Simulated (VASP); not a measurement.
# As (R-3m) in VASP: settings compared

The runs below take As through electric field gradients, with LDA, PBEsol.

Everything below comes from runs of VASP 6.6.1. Logs are shortened: lines on timing, memory, paths and dates and some standing lists are left out, and cuts for length are marked.

## 1. The cell of the first run

The structure is trigonal, space group R-3m (No. 166). Conventional cell: a = 3.755 Å, b = 3.755 Å, c = 11.113 Å, α = 90.00°, β = 90.00°, γ = 120.00°. As (site symmetry 3m) has 6 As at 2.52 to 3.25 Å within 3.3 Å.

## 2. Electric field gradients, LDA

INCAR reads:

```
SYSTEM = As
PREC = Accurate ; ENCUT = 400
EDIFF = 1E-8 ; ISMEAR = -1
SIGMA = 0.05 ; LREAL = .FALSE.
LASPH = .TRUE. ; NELM = 120
ALGO = Normal ; ISIF = 2
LWAVE = .FALSE. ; LCHARG = .FALSE.
LEFG = .TRUE. ; NBANDS = 22
GGA_COMPAT = .FALSE.
```

KPOINTS reads:

```
Automatic mesh
0
G
  12 12 12
  0 0 0
```

POSCAR reads:

```
As
1.0
    1.8774110887      1.0839237974      3.7043351684
   -1.8774110887      1.0839237974      3.7043351684
    0.0000000000     -2.1678475948      3.7043351684
As
2
Direct
    0.2244335900      0.2244335900      0.2244335900
    0.7755664100      0.7755664100      0.7755664100
```

Potentials or basis: VASP PAW LDA potentials, release 64 (As_d).

Run with:

```bash
> cat potpaw_LDA.64/As_d/POTCAR > POTCAR
> mpirun -np 1 vasp_std > vasp.out
```

OUTCAR:

```text
SYSTEM = As
   PREC = Accurate
   ENCUT = 400
   EDIFF = 1E-8
   ISMEAR = -1
   LREAL = .FALSE.
   LASPH = .TRUE.
   NELM = 120
   ISIF = 2

 ion  position               nearest neighbor table
   1  0.224  0.224  0.224-   2 2.52   2 2.52   2 2.52
   2  0.776  0.776  0.776-   1 2.52   1 2.52   1 2.52

  LATTYP: Found a trigonal (rhomboedric) cell.
 ALAT       =     4.2920463924
 COS(alpha) =     0.6173339462

  Lattice vectors:

 A1 = (   1.8774110887,   1.0839237974,   3.7043351684)
 A2 = (  -1.8774110887,   1.0839237974,   3.7043351684)
 A3 = (   0.0000000000,  -2.1678475948,   3.7043351684)

Analysis of symmetry for initial positions (statically):
=====================================================================
 Subroutine PRICEL returns:
 Original cell was already a primitive cell.

 Routine SETGRP: Setting up the symmetry group for a
 trigonal (rhombohedral) supercell.

 Subroutine GETGRP returns: Found 12 space group operations
 (whereof 12 operations were pure point group operations)
 out of a pool of 12 trial point group operations.

The static configuration has the point symmetry D_3d.

Analysis of symmetry for dynamics (positions and initial velocities):
=====================================================================
 Subroutine PRICEL returns:
 Original cell was already a primitive cell.

 Routine SETGRP: Setting up the symmetry group for a
 trigonal (rhombohedral) supercell.

 Subroutine GETGRP returns: Found 12 space group operations
 (whereof 12 operations were pure point group operations)
 out of a pool of 12 trial point group operations.

The dynamic configuration has the point symmetry D_3d.

 Subroutine INISYM returns: Found 12 space group operations
 (whereof 12 operations are pure point group operations),
 and found     1 'primitive' translations

----------------------------------------------------------------------------------------

                                     Primitive cell

  volume of cell :      45.2293

  direct lattice vectors                    reciprocal lattice vectors
     1.877411089  1.083923797  3.704335168     0.266324197  0.153762347  0.089984658
    -1.877411089  1.083923797  3.704335168    -0.266324197  0.153762347  0.089984658
     0.000000000 -2.167847595  3.704335168     0.000000000 -0.307524693  0.089984658

  length of vectors
     4.292046392  4.292046392  4.292046392     0.320419531  0.320419531  0.320419531

  position of ions in fractional coordinates (direct lattice)
     0.224433590  0.224433590  0.224433590
     0.775566410  0.775566410  0.775566410

  ion indices of the primitive-cell ions
   primitive index   ion index
                 1           1
                 2           2

----------------------------------------------------------------------------------------

 KPOINTS: Automatic mesh

Automatic generation of k-mesh.
 Grid dimensions read from file:
 generate k-points for:   12   12   12

 Generating k-lattice:

  Cartesian coordinates                     Fractional coordinates (reciprocal lattice)
     0.022193683  0.012813529  0.007498722     0.083333333  0.000000000 -0.000000000
    -0.022193683  0.012813529  0.007498722     0.000000000  0.083333333 -0.000000000
     0.000000000 -0.025627058  0.007498722    -0.000000000 -0.000000000  0.083333333

  Length of vectors
     0.026701628  0.026701628  0.026701628

  Shift w.r.t. Gamma in fractional coordinates (k-lattice)
     0.000000000  0.000000000  0.000000000

 Subroutine IBZKPT returns following result:
 ===========================================

 Found    189 irreducible k-points:

 Following reciprocal coordinates:
            Coordinates               Weight
  0.000000  0.000000  0.000000      1.000000
  0.083333  0.000000 -0.000000      6.000000
  0.166667  0.000000 -0.000000      6.000000
  0.250000  0.000000  0.000000      6.000000
  0.333333  0.000000  0.000000      6.000000
  0.416667  0.000000  0.000000      6.000000
[... 16 lines left out ...]
  0.500000  0.166667 -0.000000     12.000000
 -0.416667  0.166667 -0.000000     12.000000
 [... further k-points ...]
   k-points           NKPTS =    189   k-points in BZ     NKDIM =    189   number of bands    NBANDS=     22
   number of dos      NEDOS =    301   number of ions     NIONS =      2
   total plane-waves  NPLWV =  21952
   dimension x,y,z NGX =    28 NGY =   28 NGZ =   28
   dimension x,y,z NGXF=    56 NGYF=   56 NGZF=   56
   ions per type =               2
   NGX,Y,Z   is equivalent  to a cutoff of  10.85, 10.85, 10.85 a.u.
   NGXF,Y,Z  is equivalent  to a cutoff of  21.69, 21.69, 21.69 a.u.
 SYSTEM =  As
   PREC   = accura    normal or accurate (medium, high low for compatibility)
   ISTART =      0    job   : 0-new  1-cont  2-samecut
   ICHARG =      2    charge: 1-file 2-atom 10-const
   ISPIN  =      1    spin polarized calculation?
   LNONCOLLINEAR =      F non collinear calculations
   LSORBIT =      F    spin-orbit coupling
   LASPH  =      T    aspherical Exc in radial PAW
   ENCUT  =  400.0 eV  29.40 Ry    5.42 a.u.   7.00  7.00  7.00*2*pi/ulx,y,z
   NELM   =    120;   NELMIN=  2; NELMDL= -5     # of ELM steps
   EDIFF  = 0.1E-07   stopping-criterion for ELM
   LREAL  =      F    real-space projection
   EDIFFG = 0.1E-06   stopping-criterion for IOM
   NSW    =      0    number of steps for IOM
   IBRION =     -1    ionic relax: 0-MD 1-quasi-New 2-CG
   NFREE  =      0    steps in history (QN), initial steepest desc. (CG)
   ISIF   =      2    stress and relaxation
   ISYM   =      2    0-nonsym 1-usesym 2-fastsym
   POTIM  = 0.5000    time-step for ionic-motion
   TEBEG  =    0.0;   TEEND  =   0.0 temperature during run
   PSTRESS=    0.0 pullay stress
   NELECT =      30.0000    total number of electrons
   NUPDOWN=      -1.0000    fix difference up-down
   EMIN   =  10.00;   EMAX   =-10.00  energy-range for DOS
   EFERMI =   0.00;   METHOD = LEGACY
   ISMEAR =    -1;   SIGMA  =   0.05  broadening in eV -4-tet -1-fermi 0-gaus
   EFERMI_NEDOS =   21; number of points for ismear=-14 and -15
   IALGO  =     38    algorithm
   IMIX   =      4    mixing-type and parameters
     AMIX     =   0.40;   BMIX     =  1.00
     AMIX_MAG =   1.60;   BMIX_MAG =  1.00
  volume/ion in A,a.u.               =      22.61       152.61
  Fermi-wavevector in a.u.,A,eV,Ry     =   1.427717  2.697993 27.733774  2.038375
  Thomas-Fermi vector in A             =   2.547856
   LORBIT       =      0    0 simple, 1 ext, 2 COOP (PROOUT), +10 PAW based schemes
   GGA     = CA    functional components
   LHFCALC =     F    Hartree Fock is set to
   AEXX    =    0.0000 exact exchange contribution
   IVDW    =     0    specifies the selected vdW correction
   LEPSILON=     F    determine dielectric tensor
   LRPA    =     F    only Hartree local field effects (RPA)
 non-spin polarized calculation
  energy-cutoff  :      400.00
  volume of cell :       45.23
 maximum number of plane-waves:       836
   NGX = 13   NGY = 13   NGZ = 13

 number of electron      30.0000007 magnetization

 Free energy of the ion-electron system (eV)
  ---------------------------------------------------
  ext. energy  EPLUGINS =         0.00000000
  ---------------------------------------------------
  free energy    TOTEN  =       -10.71476208 eV

  energy without entropy =      -10.71270048  energy(sigma->0) =      -10.71373128

 E-fermi :   3.4270     XC(G=0): -10.7216

 val. band max:        3.4094833646   @ k =   0.5000   0.0833   0.0833
 cond. band min:       3.4329126820   @ k =   0.4167   0.3333   0.3333
 fundamental gap:      0.0234293174
 Fermi energy:         3.4269759453

 k-point     1 :       0.0000    0.0000    0.0000
  band No.  band energies     occupation
      1     -33.0182      2.00000
      2     -33.0182      2.00000
      3     -32.9749      2.00000
      4     -32.9749      2.00000
      5     -32.9424      2.00000
      6     -32.9087      2.00000
[... 14 lines left out ...]
     21      10.9320      0.00000
     22      11.8862      0.00000

 k-point     2 :       0.0833    0.0000   -0.0000
  band No.  band energies     occupation
      1     -33.0176      2.00000
      2     -33.0162      2.00000
      3     -32.9741      2.00000
      4     -32.9733      2.00000
      5     -32.9419      2.00000
      6     -32.9096      2.00000
[... 542 lines left out ...]
 k-point    24 :      -0.4167    0.1667   -0.0000
  band No.  band energies     occupation
      1     -33.0124      2.00000
      2     -32.9714      2.00000
      3     -32.9545      2.00000
      4     -32.9458      2.00000
      5     -32.9396      2.00000
      6     -32.9386      2.00000
[... 14 lines left out ...]
     21      13.1754      0.00000
     22      14.6467      0.00000

 [... further k-points ...]

------------------------ aborting loop because EDIFF is reached ----------------------------------------

  FORCE on cell =-STRESS in cart. coord.  units (eV):
  Direction    XX          YY          ZZ          XY          YZ          ZX
  --------------------------------------------------------------------------------------
  -------------------------------------------------------------------------------------
  Total       -0.7418472     -0.7418472     -0.9951290      0.0000000     -0.0000000      0.0000000
  in kB      -26.2787908    -26.2787908    -35.2509076      0.0000000     -0.0000000      0.0000000
  external PRESSURE =     -29.2694964 kB  Pullay stress =       0.0000000 kB

 VOLUME and BASIS-vectors are now :
 -----------------------------------------------------------------------------
  energy-cutoff  :      400.00
  volume of cell :       45.23
      direct lattice vectors                 reciprocal lattice vectors
     1.877411089  1.083923797  3.704335168     0.266324197  0.153762347  0.089984658
    -1.877411089  1.083923797  3.704335168    -0.266324197  0.153762347  0.089984658
     0.000000000 -2.167847595  3.704335168     0.000000000 -0.307524693  0.089984658

 POSITION                                       TOTAL-FORCE (eV/Angst)
 -----------------------------------------------------------------------------------
      0.00000      0.00000      2.49413         0.000000     -0.000000      0.089299
      0.00000      0.00000      8.61887         0.000000      0.000000     -0.089299
 -----------------------------------------------------------------------------------
    total drift:                                0.000000     -0.000000      0.000000

  FREE ENERGIE OF THE ION-ELECTRON SYSTEM (eV)
  ---------------------------------------------------
  free  energy   TOTEN  =       -10.7147620765 eV

  energy  without entropy=      -10.7127004789  energy(sigma->0) =      -10.71373128

 Electric field gradients (V/A^2)
---------------------------------------------------------------------
 ion       V_xx      V_yy      V_zz      V_xy      V_xz      V_yz
---------------------------------------------------------------------
   1      26.346    26.346   -52.693     0.000    -0.000     0.000
   2      26.346    26.346   -52.693     0.000    -0.000     0.000
---------------------------------------------------------------------

 Electric field gradients after diagonalization (V/A^2)
 (convention: |V_zz| > |V_xx| > |V_yy|)
----------------------------------------------------------------------
 ion       V_xx      V_yy      V_zz     asymmetry (V_yy - V_xx)/ V_zz
----------------------------------------------------------------------
   1      26.346    26.346   -52.693       0.000
   2      26.346    26.346   -52.693       0.000
----------------------------------------------------------------------

           NMR quadrupolar parameters

 Cq : quadrupolar parameter    Cq=e*Q*V_zz/h
 eta: asymmetry parameters     (V_yy - V_xx)/ V_zz
 Q  : nuclear electric quadrupole moment in mb (millibarn)
----------------------------------------------------------------------
 ion       Cq(MHz)       eta       Q (mb)
----------------------------------------------------------------------
   1      -0.127       0.000       1.000
   2      -0.127       0.000       1.000
----------------------------------------------------------------------
```

Run time: 1.9 min. Hardware: 1 thread of Intel Xeon Platinum 8259CL at 2.50GHz (Skylake/Cascade Lake), shared host; peak memory 0.21 GiB.

Results:

* Free energy: -10.7148 eV
* Pressure: -2.9 GPa
* Largest force: 0.089 eV/Å
* Band gap on the k mesh: zero (bands 15 and 16 overlap by 0.50 eV)
* Largest electric field gradient by atom: As -52.7 V/Å²

Forces in eV/Å, atoms in the order of the input:
```
As   0.000  0.000  0.089
As   0.000  0.000 -0.089
```

Electric field gradients, principal values (V/Å²):
```
atom   least  middle  greatest (by size)
1 As  26.346  26.346             -52.693
2 As  26.346  26.346             -52.693
```

Caveat: without QUAD_EFG the Cq values of the log hold for a quadrupole moment of 1 mb, not for the nuclei.

[end of part 1 of 2]

The gap in the log of VASP goes by the Fermi energy; the results here count the filled bands.